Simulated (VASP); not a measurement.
ZrH3, 4 atoms in the cell. The typed cell holds 4 atoms: a = 3.126 Å, b = 3.126 Å, c = 3.126 Å, α = 90.00°, β = 90.00°, γ = 90.00°. 

```yaml
Program: VASP 6.6.1
Task: single point
Functional: PBEsol
Potentials_or_basis: VASP PAW PBE potentials, release 64 (Zr_sv, H)
Cutoff: 520 eV
k_mesh: 12 × 12 × 12
Occupations: gaussian, width 0.05 eV
Spin: no spin polarisation
Dipole_correction: no
Further_INCAR_settings: ALGO = Normal; EDIFF = 1e-06; NBANDS = 16
```

Potentials or basis: VASP PAW PBE potentials, release 64 (Zr_sv, H).

The run is started by

```bash
$ cat potpaw_PBE.64/Zr_sv/POTCAR potpaw_PBE.64/H/POTCAR > POTCAR
$ mpirun -np 1 vasp_std > vasp.out
```

Hardware: 1 thread of Intel(R) Xeon(R) 6975P-C (Granite Rapids), on a shared host.

Question: How long does it take, and how much memory?

Answer: Wall time 85 s on 1 thread of Intel(R) Xeon(R) 6975P-C (Granite Rapids) (shared host), peak memory 0.46 GiB. Counts: scf iterations 13, k points 868.
